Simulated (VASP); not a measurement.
# CdI2 (P-3m1) in VASP: electric field gradients with PBE

Aim: the electric field gradients of CdI2 with PBE.

Program: VASP 6.6.1. These are calculated values, not measurements. Logs are shortened: lines on timing, memory, paths and dates and some standing lists are left out, and cuts for length are marked.

### Step 1. The cell of the first run

The structure is trigonal, space group P-3m1 (No. 164). Conventional cell: a = 4.289 Å, b = 4.289 Å, c = 36.373 Å, α = 90.00°, β = 90.00°, γ = 120.00°. Within 4.0 Å of Cd (site symmetry 3m) lie 6 I at 3.02 Å. Within 4.0 Å of Cd (site symmetry 3m) lie 6 I at 3.01 to 3.02 Å. Cd (site symmetry -3m) has 6 I at 3.02 Å within 4.0 Å. Within 4.0 Å of I (site symmetry 3m) lie 3 Cd at 3.02 Å. I (site symmetry 3m) has 3 Cd at 3.02 Å within 4.0 Å. Within 4.0 Å of I (site symmetry 3m) lie 3 Cd at 3.01 Å. I (site symmetry 3m) has 3 Cd at 3.02 Å within 4.0 Å. I (site symmetry 3m) has 3 Cd at 3.02 Å within 4.0 Å.

### Step 2. Electric field gradients, PBE

INCAR reads:

```
SYSTEM = CdI2
  PREC = Accurate
  ENCUT = 400
  EDIFF = 1E-8
  ISMEAR = -1
  SIGMA = 0.02
  LREAL = .FALSE.
  LASPH = .TRUE.
  NELM = 120
  ALGO = Normal
  ISIF = 2
  LWAVE = .FALSE.
  LCHARG = .FALSE.
  GGA = PE
  LEFG = .TRUE.
  NBANDS = 78
  GGA_COMPAT = .FALSE.
```

KPOINTS reads:

```
Automatic mesh
0
G
  8 8 1
  0 0 0
```

POSCAR reads:

```
CdI2
1.0
    4.2893500964      0.0000000000      0.0000000000
   -2.1446750482      3.7146861492      0.0000000000
    0.0000000000      0.0000000000     36.3727908300
Cd I
5 10
Direct
    0.6666666667      0.3333333333      0.8001474000
    0.0000000000      0.0000000000      0.4000643900
    0.3333333333      0.6666666667      0.1998526000
    0.0000000000      0.0000000000      0.5999356100
    0.0000000000      0.0000000000      0.0000000000
    0.6666666667      0.3333333333      0.9526825100
    0.3333333333      0.6666666667      0.0473174900
    0.6666666667      0.3333333333      0.1525591000
    0.3333333333      0.6666666667      0.4473104500
    0.3333333333      0.6666666667      0.8474409000
    0.6666666667      0.3333333333      0.3526811300
    0.0000000000      0.0000000000      0.7527997600
    0.3333333333      0.6666666667      0.6473188700
    0.6666666667      0.3333333333      0.5526895500
    0.0000000000      0.0000000000      0.2472002400
```

Potentials or basis: VASP PAW PBE potentials, release 64 (Cd, I).

The run is started by

```console
$ cat potpaw_PBE.64/Cd/POTCAR potpaw_PBE.64/I/POTCAR > POTCAR
$ mpirun -np 1 vasp_std > vasp.out
```

OUTCAR:

```text
SYSTEM = CdI2
   PREC = Accurate
   ENCUT = 400
   EDIFF = 1E-8
   ISMEAR = -1
   LREAL = .FALSE.
   LASPH = .TRUE.
   NELM = 120
   ISIF = 2
   GGA = PE

 ion  position               nearest neighbor table
   1  0.667  0.333  0.800-  10 3.02  10 3.02  10 3.02  12 3.02  12 3.02  12 3.02
   2  0.000  0.000  0.400-   9 3.01   9 3.01   9 3.01  11 3.02  11 3.02  11 3.02
   3  0.333  0.667  0.200-   8 3.02   8 3.02   8 3.02  15 3.02  15 3.02  15 3.02
   4  0.000  0.000  0.600-  14 3.01  14 3.01  14 3.01  13 3.02  13 3.02  13 3.02
   5  0.000  0.000  0.000-   6 3.02   7 3.02   7 3.02   6 3.02   6 3.02   7 3.02
   6  0.667  0.333  0.953-   5 3.02   5 3.02   5 3.02
   7  0.333  0.667  0.047-   5 3.02   5 3.02   5 3.02
   8  0.667  0.333  0.153-   3 3.02   3 3.02   3 3.02
   9  0.333  0.667  0.447-   2 3.01   2 3.01   2 3.01
  10  0.333  0.667  0.847-   1 3.02   1 3.02   1 3.02
  11  0.667  0.333  0.353-   2 3.02   2 3.02   2 3.02
  12  0.000  0.000  0.753-   1 3.02   1 3.02   1 3.02
  13  0.333  0.667  0.647-   4 3.02   4 3.02   4 3.02
  14  0.667  0.333  0.553-   4 3.01   4 3.01   4 3.01
  15  0.000  0.000  0.247-   3 3.02   3 3.02   3 3.02

  LATTYP: Found a hexagonal cell.
 ALAT       =     4.2893500964
 C/A-ratio  =     8.4797906472

  Lattice vectors:

 A1 = (   4.2893500964,   0.0000000000,   0.0000000000)
 A2 = (  -2.1446750482,   3.7146861492,   0.0000000000)
 A3 = (   0.0000000000,   0.0000000000,  36.3727908300)

Analysis of symmetry for initial positions (statically):
=====================================================================
 Subroutine PRICEL returns:
 Original cell was already a primitive cell.

 Routine SETGRP: Setting up the symmetry group for a
 hexagonal supercell.

 Subroutine GETGRP returns: Found 12 space group operations
 (whereof 12 operations were pure point group operations)
 out of a pool of 24 trial point group operations.

The static configuration has the point symmetry D_3d.

Analysis of symmetry for dynamics (positions and initial velocities):
=====================================================================
 Subroutine PRICEL returns:
 Original cell was already a primitive cell.

 Routine SETGRP: Setting up the symmetry group for a
 hexagonal supercell.

 Subroutine GETGRP returns: Found 12 space group operations
 (whereof 12 operations were pure point group operations)
 out of a pool of 24 trial point group operations.

The dynamic configuration has the point symmetry D_3d.

 Subroutine INISYM returns: Found 12 space group operations
 (whereof 12 operations are pure point group operations),
 and found     1 'primitive' translations

----------------------------------------------------------------------------------------

                                     Primitive cell

  volume of cell :     579.5491

  direct lattice vectors                    reciprocal lattice vectors
     4.289350096  0.000000000  0.000000000     0.233135551  0.134600873  0.000000000
    -2.144675048  3.714686149  0.000000000     0.000000000  0.269201747  0.000000000
     0.000000000  0.000000000 36.372790830     0.000000000  0.000000000  0.027493079

  length of vectors
     4.289350096  4.289350096 36.372790830     0.269201747  0.269201747  0.027493079

  position of ions in fractional coordinates (direct lattice)
     0.666666667  0.333333333  0.800147400
     0.000000000  0.000000000  0.400064390
     0.333333333  0.666666667  0.199852600
     0.000000000  0.000000000  0.599935610
     0.000000000  0.000000000  0.000000000
     0.666666667  0.333333333  0.952682510
     0.333333333  0.666666667  0.047317490
     0.666666667  0.333333333  0.152559100
     0.333333333  0.666666667  0.447310450
     0.333333333  0.666666667  0.847440900
     0.666666667  0.333333333  0.352681130
[... 113 lines left out ...]
 maximum number of plane-waves:     10569
 NGX is ok and might be reduce to    28

 number of electron     130.0000048 magnetization

 Free energy of the ion-electron system (eV)
  ---------------------------------------------------
  ext. energy  EPLUGINS =         0.00000000
  ---------------------------------------------------
  free energy    TOTEN  =       -27.67466564 eV

  energy without entropy =      -27.67466564  energy(sigma->0) =      -27.67466564

 E-fermi :   1.8096     XC(G=0):  -8.1580

 val. band max:        1.3138289315   @ k =   0.1250  -0.0000   0.0000
 cond. band min:       3.6613444769   @ k =   0.5000  -0.0000   0.0000
 fundamental gap:      2.3475155454
 Fermi energy:         1.8095814517

 k-point     1 :       0.0000    0.0000    0.0000
  band No.  band energies     occupation
      1     -10.5987      2.00000
      2     -10.5748      2.00000
      3     -10.5723      2.00000
      4     -10.5273      2.00000
      5     -10.5233      2.00000
      6     -10.1202      2.00000
[... 789 lines left out ...]
     76       7.4601      0.00000
     77       7.5199      0.00000
 [bands above 77 left out]

------------------------ aborting loop because EDIFF is reached ----------------------------------------

  FORCE on cell =-STRESS in cart. coord.  units (eV):
  Direction    XX          YY          ZZ          XY          YZ          ZX
  --------------------------------------------------------------------------------------
  -------------------------------------------------------------------------------------
  Total        2.0885986      2.0885986      1.5691441      0.0000000      0.0000000      0.0000000
  in kB        5.7739806      5.7739806      4.3379364      0.0000000      0.0000000      0.0000000
  external PRESSURE =       5.2952992 kB  Pullay stress =       0.0000000 kB

 VOLUME and BASIS-vectors are now :
 -----------------------------------------------------------------------------
  energy-cutoff  :      400.00
  volume of cell :      579.55
      direct lattice vectors                 reciprocal lattice vectors
     4.289350096  0.000000000  0.000000000     0.233135551  0.134600873  0.000000000
    -2.144675048  3.714686149  0.000000000     0.000000000  0.269201747  0.000000000
     0.000000000  0.000000000 36.372790830     0.000000000  0.000000000  0.027493079

 POSITION                                       TOTAL-FORCE (eV/Angst)
 -----------------------------------------------------------------------------------
      2.14468      1.23823     29.10359        -0.000000     -0.000000     -0.006020
      0.00000      0.00000     14.55146         0.000000     -0.000000     -0.014832
     -0.00000      2.47646      7.26920         0.000000     -0.000000      0.006020
      0.00000      0.00000     21.82133        -0.000000     -0.000000      0.014832
      0.00000      0.00000      0.00000         0.000000     -0.000000      0.000000
      2.14468      1.23823     34.65172         0.000000      0.000000     -0.060639
     -0.00000      2.47646      1.72107        -0.000000     -0.000000      0.060639
      2.14468      1.23823      5.54900         0.000000     -0.000000     -0.062140
     -0.00000      2.47646     16.26993         0.000000     -0.000000      0.068267
     -0.00000      2.47646     30.82379        -0.000000      0.000000      0.062140
      2.14468      1.23823     12.82800         0.000000      0.000000     -0.054058
      0.00000      0.00000     27.38143         0.000000     -0.000000     -0.057686
     -0.00000      2.47646     23.54479        -0.000000     -0.000000      0.054058
      2.14468      1.23823     20.10286        -0.000000      0.000000     -0.068267
      0.00000      0.00000      8.99136        -0.000000     -0.000000      0.057686
 -----------------------------------------------------------------------------------
    total drift:                               -0.000000      0.000000      0.000000

  FREE ENERGIE OF THE ION-ELECTRON SYSTEM (eV)
  ---------------------------------------------------
  free  energy   TOTEN  =       -27.6746656394 eV

  energy  without entropy=      -27.6746656394  energy(sigma->0) =      -27.67466564

 Electric field gradients (V/A^2)
---------------------------------------------------------------------
 ion       V_xx      V_yy      V_zz      V_xy      V_xz      V_yz
---------------------------------------------------------------------
   1      -1.058    -1.055     2.112     0.003     0.000    -0.000
   2      -1.079    -1.078     2.157     0.001     0.000    -0.000
   3      -1.058    -1.055     2.112     0.003     0.000    -0.000
   4      -1.079    -1.078     2.157     0.001     0.000    -0.000
   5      -1.031    -1.030     2.061     0.001     0.000    -0.000
   6      29.106    29.106   -58.212     0.000    -0.000     0.000
   7      29.106    29.106   -58.212     0.000    -0.000     0.000
   8      29.991    29.991   -59.982     0.000    -0.000     0.000
   9      29.995    29.995   -59.990     0.000    -0.000     0.000
  10      29.991    29.991   -59.982     0.000    -0.000     0.000
  11      29.554    29.554   -59.108     0.000    -0.000     0.000
  12      29.225    29.225   -58.450    -0.001     0.000    -0.000
  13      29.554    29.554   -59.108     0.000    -0.000     0.000
  14      29.995    29.995   -59.990     0.000    -0.000     0.000
  15      29.225    29.225   -58.450    -0.001     0.000    -0.000
---------------------------------------------------------------------

 Electric field gradients after diagonalization (V/A^2)
 (convention: |V_zz| > |V_xx| > |V_yy|)
----------------------------------------------------------------------
 ion       V_xx      V_yy      V_zz     asymmetry (V_yy - V_xx)/ V_zz
----------------------------------------------------------------------
   1      -1.059    -1.053     2.112       0.003
   2      -1.079    -1.077     2.157       0.001
   3      -1.059    -1.053     2.112       0.003
   4      -1.079    -1.077     2.157       0.001
   5      -1.031    -1.030     2.061       0.001
   6      29.106    29.106   -58.212       0.000
   7      29.106    29.106   -58.212       0.000
   8      29.991    29.991   -59.982       0.000
   9      29.995    29.995   -59.990       0.000
  10      29.991    29.991   -59.982       0.000
  11      29.554    29.554   -59.108       0.000
  12      29.226    29.224   -58.450       0.000
  13      29.554    29.554   -59.108       0.000
  14      29.995    29.995   -59.990       0.000
  15      29.226    29.224   -58.450       0.000
----------------------------------------------------------------------

           NMR quadrupolar parameters

 Cq : quadrupolar parameter    Cq=e*Q*V_zz/h
 eta: asymmetry parameters     (V_yy - V_xx)/ V_zz
 Q  : nuclear electric quadrupole moment in mb (millibarn)
----------------------------------------------------------------------
 ion       Cq(MHz)       eta       Q (mb)
----------------------------------------------------------------------
   1       0.005       0.003       1.000
   2       0.005       0.001       1.000
   3       0.005       0.003       1.000
   4       0.005       0.001       1.000
   5       0.005       0.001       1.000
   6      -0.141       0.000       1.000
   7      -0.141       0.000       1.000
   8      -0.145       0.000       1.000
   9      -0.145       0.000       1.000
  10      -0.145       0.000       1.000
  11      -0.143       0.000       1.000
  12      -0.141       0.000       1.000
  13      -0.143       0.000       1.000
  14      -0.145       0.000       1.000
  15      -0.141       0.000       1.000
----------------------------------------------------------------------
```

It took 22 min on 1 thread of Oxide Virtual Turin-like, shared host; peak memory 0.51 GiB.

What came out:

```yaml
Free_energy: -27.6747 eV
Pressure: 0.5 GPa
Largest_force: 0.068 eV/Å
Band_gap_on_the_k_mesh: 2.35 eV (least direct gap 2.47 eV)
Largest_electric_field_gradient_by_atom: Cd +2.1, +2.2 (each value once); I -58.2, -60.0, -59.1, -58.5 (each value once) V/Å²
```

Forces on the atoms (eV/Å):
```
Cd   0.000  0.000 -0.006
Cd   0.000  0.000 -0.015
Cd   0.000  0.000  0.006
Cd   0.000  0.000  0.015
Cd   0.000  0.000  0.000
I    0.000  0.000 -0.061
I    0.000  0.000  0.061
I    0.000  0.000 -0.062
I    0.000  0.000  0.068
I    0.000  0.000  0.062
I    0.000  0.000 -0.054
I    0.000  0.000 -0.058
I    0.000  0.000  0.054
I    0.000  0.000 -0.068
I    0.000  0.000  0.058
```

Electric field gradients, principal values (V/Å²):
| atom | least | middle | greatest (by size) |
| --- | --- | --- | --- |
| 1 Cd | -1.053 | -1.059 | 2.112 |
| 2 Cd | -1.077 | -1.079 | 2.157 |
| 3 Cd | -1.053 | -1.059 | 2.112 |
| 4 Cd | -1.077 | -1.079 | 2.157 |
| 5 Cd | -1.030 | -1.031 | 2.061 |
| 6 I | 29.106 | 29.106 | -58.212 |
| 7 I | 29.106 | 29.106 | -58.212 |
| 8 I | 29.991 | 29.991 | -59.982 |
| 9 I | 29.995 | 29.995 | -59.990 |
| 10 I | 29.991 | 29.991 | -59.982 |
| 11 I | 29.554 | 29.554 | -59.108 |
| 12 I | 29.224 | 29.226 | -58.450 |
| 13 I | 29.554 | 29.554 | -59.108 |
| 14 I | 29.995 | 29.995 | -59.990 |
| 15 I | 29.224 | 29.226 | -58.450 |

Caveat: without QUAD_EFG the Cq values of the log hold for a quadrupole moment of 1 mb, not for the nuclei; spin-orbit coupling is left out, which moves the levels of the heavy elements; this functional lacks dispersion, which binds layers or chains, so the pressure and a relaxed spacing across them are unreliable. A k mesh can miss the band edges.
